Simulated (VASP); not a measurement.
Zr, 1 atom in the cell. The typed cell holds 1 atom: a = 3.146 Å, b = 3.116 Å, c = 3.122 Å, α = 109.12°, β = 109.88°, γ = 109.75°.  This cell differs from its parent crystal: the cell strained at random.

* Program: VASP 6.6.1
* Task: single point
* Functional: PBEsol
* Potentials or basis: VASP PAW PBE potentials, release 64 (Zr_sv)
* Cutoff: 520 eV
* k mesh: 14 × 14 × 14
* Occupations: gaussian, width 0.1 eV
* Spin: no spin polarisation
* Dipole correction: no
* Further INCAR settings: ALGO = Fast; EDIFF = 1e-06; NBANDS = 12

Potentials or basis: VASP PAW PBE potentials, release 64 (Zr_sv).

The run is started by

```sh
$ cat potpaw_PBE.64/Zr_sv/POTCAR > POTCAR
$ mpirun -np 1 vasp_std > vasp.out
```

Hardware: 1 thread of Intel Xeon 6975P-C, with other jobs on the host.

Estimate the wall time of this run.

Run time: 3.6 min on 1 thread of Intel Xeon 6975P-C, on a shared host, peak memory 0.46 GiB. Counts: scf iterations 16, k points 1376.
